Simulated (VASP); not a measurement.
Input of a VASP 6.6.1 run:

File INCAR:

```
ALGO = Normal
EDIFF = 1E-6
ENCUT = 520
GGA = PS
ISIF = 2
ISMEAR = -1
LASPH = True
LCHARG = True
LELF = True
LREAL = False
LVHAR = True
LWAVE = False
NBANDS = 32
NELM = 100
PREC = Accurate
SIGMA = 0.03
```

File KPOINTS:

```
k-points
0
Gamma
  13 13 8
```

File POSCAR:

```
Lu
1.0
    3.5098988894      0.0000000000      0.0000000000
   -1.7549494447      3.0396616030      0.0000000000
    0.0000000000      0.0000000000      5.6779320000
Lu
2
Direct
    0.3333333333      0.6666666667      0.2500000000
    0.6666666667      0.3333333333      0.7500000000
```

Potentials or basis: VASP PAW PBE potentials, release 64 (Lu).

Run with:

```bash
$ cat potpaw_PBE.64/Lu/POTCAR > POTCAR
$ mpirun -np 1 vasp_std > vasp.out
```

(1) Predict the band gap on the k mesh.

(2) Estimate the pressure.

Answers

(1) zero (bands 25 and 26 overlap by 1.58 eV).

(2) -3.8 GPa.

Caveat: the cell differs from its parent crystal (zz strain of +2 %); the cell stands under tension; the PAW data sets were made with another functional, which shifts forces and pressure a little; spin-orbit coupling is left out, which moves the levels of the heavy elements.

Time and hardware: the PBEsol single point behind this (2 atoms in its input) took 90 s of wall time on one MPI rank of Intel Xeon 6975P-C (Granite Rapids). The host was shared with other jobs, which can slow a run.
